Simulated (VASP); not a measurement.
Crystal: TaV.

```
Ta V
1.0
     1.60670   -2.30777    0.00000
     1.60670    2.30777    0.00000
     0.00000    0.00000    4.34136
Ta V
1 1
Direct
  0.00000 0.00000 0.00000
  0.50000 0.50000 0.50000
```

* Program: VASP 6.6.1
* Task: relaxation of cell and atoms
* Functional: revPBE
* Potentials or basis: VASP PAW PBE potentials, release 64 (Ta_pv, V_sv)
* Cutoff: 600 eV
* k mesh: 7 × 7 × 5
* Occupations: fermi-dirac, width 0.05 eV
* Spin: collinear spin, ferromagnetic start
* Starting moments: [0.0, 2.0] μB

At the start: pressure 2.7 GPa; volume 16.10 Å³/atom.

Task: Where does the relaxation end?

Result: Over 6 steps the energy falls by 2.1 meV/atom and the volume is 16.34 Å³/atom (+1.5 %); space group Cmmm (No. 65, to 0.1 Å) before and after; moment 0.53 μB per cell.

The path:
| step | energy change (eV) | largest force (eV/Å) | pressure (GPa) | volume (Å³) |
| --- | --- | --- | --- | --- |
| 1 | 0.0000 | 0.0000 | 2.66 | 32.19 |
| 2 | 0.0056 | 0.0000 | -3.91 | 33.46 |
| 3 | -0.0040 | 0.0000 | -0.03 | 32.68 |
| 4 | -0.0040 | 0.0000 | 0.02 | 32.67 |
| 5 | -0.0041 | 0.0000 | 0.03 | 32.67 |
| 6 | -0.0041 | 0.0000 | 0.04 | 32.67 |

Final structure:
```cif
data_structure
_symmetry_space_group_name_H-M 'P 1'
_symmetry_Int_Tables_number 1
_cell_length_a 2.8255
_cell_length_b 2.8255
_cell_length_c 4.3572
_cell_angle_alpha 90.000
_cell_angle_beta 90.000
_cell_angle_gamma 110.068
_cell_volume 32.67
loop_
_atom_site_label
_atom_site_type_symbol
_atom_site_fract_x
_atom_site_fract_y
_atom_site_fract_z
_atom_site_occupancy
Ta1 Ta 0.00000 0.00000 0.00000 1
V1 V 0.50000 0.50000 0.50000 1
```

Caveat: the PAW data sets were made with another functional, which shifts forces and pressure a little.

The revPBE cell relaxation behind this (2 atoms in its input) took 92 s on one MPI rank of Intel Xeon 6975P-C (Granite Rapids). Launch command: `mpirun -np 1 vasp_std > vasp.out`. The host was shared with other jobs, which can slow a run.
